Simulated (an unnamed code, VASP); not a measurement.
# Rb3NaO2: VASP beside the unnamed code

```
Rb Na O
1.0
    -0.00268    4.16238   -0.00026
    -0.92397    0.00024    6.16911
    12.48375   -0.00784    0.05340
Rb Na O
6 2 4
Cartesian
  2.1395 2.0805 3.1325
  8.3756 2.0766 3.1610
  3.7100 -0.0044 0.4128
  9.9451 -0.0082 0.4371
  5.4560 -0.0038 4.2915
  11.6904 -0.0063 4.3089
  0.1371 2.0818 0.7980
  6.3823 2.0777 0.8253
  0.8856 0.0004 1.6740
  7.1359 -0.0038 1.6985
  3.9256 2.0767 5.2135
  10.1691 2.0743 5.2389
```

Change from the starting cell: cell x2, atoms moved at random (sigma 0.05 Å) and cell strained at random (1.5 %), then relaxed without symmetry.

Alike in both runs: functional PBE; k mesh 4 × 2 × 1; occupations gaussian, width 0.1 eV; no spin polarisation.

The unnamed code relaxed the structure, and its values are those at the end. VASP's run is a single point on that final structure, the one shown.

|  | VASP | unnamed code |
| --- | --- | --- |
| version | VASP 6.6.1 | unnamed code |
| potentials or method | VASP PAW PBE potentials, release 64 (Rb_sv, Na_pv, O) | scalar-relativistic, plane waves, PAW |
| plane-wave cutoff (eV) | 520 | 420 |
| valence electrons in the cell | 92 | 96 |

The unnamed code gave:

* gap on the k mesh at the Fermi level (eV): 0.61
* least direct gap on the mesh (eV): 0.76
* pressure (GPa): 0.1
* rms of the force components (eV/Å): 0.007

Q: Which values does VASP return?

A: gap on the k mesh at the Fermi level (eV): 0.60; least direct gap on the mesh (eV): 0.75; pressure (GPa): 0.2; rms of the force components (eV/Å): 0.008.

With one functional, cell and mesh, what is left measures potentials, basis and numerics. VASP's potentials hold 92 valence electrons a cell and the unnamed code's 96, so a difference there can come from the potentials and not from the codes.

The k mesh is coarse, so the values compare programs but aren't converged.

Time and hardware:

|  | VASP | unnamed code |
| --- | --- | --- |
| wall time | not given | 93 s |
| run on | 1 core | 1 thread |
| processor | virtual AMD Turin | Intel Xeon at 2.5 GHz (Skylake/Cascade Lake) |
| launch command | `mpirun -np 1 vasp_std > vasp.out` | `dft run input.yaml --threads 1 --pin off --max-ram 2560MiB --backend cpu --events-out ev --progress --plain --runs-dir out` |

Each run was timed once on a host shared with other jobs, which can slow it. The unnamed code's time covers its whole relaxation, of 5 steps. The unnamed code was a development build. These times show the scale of the cost.
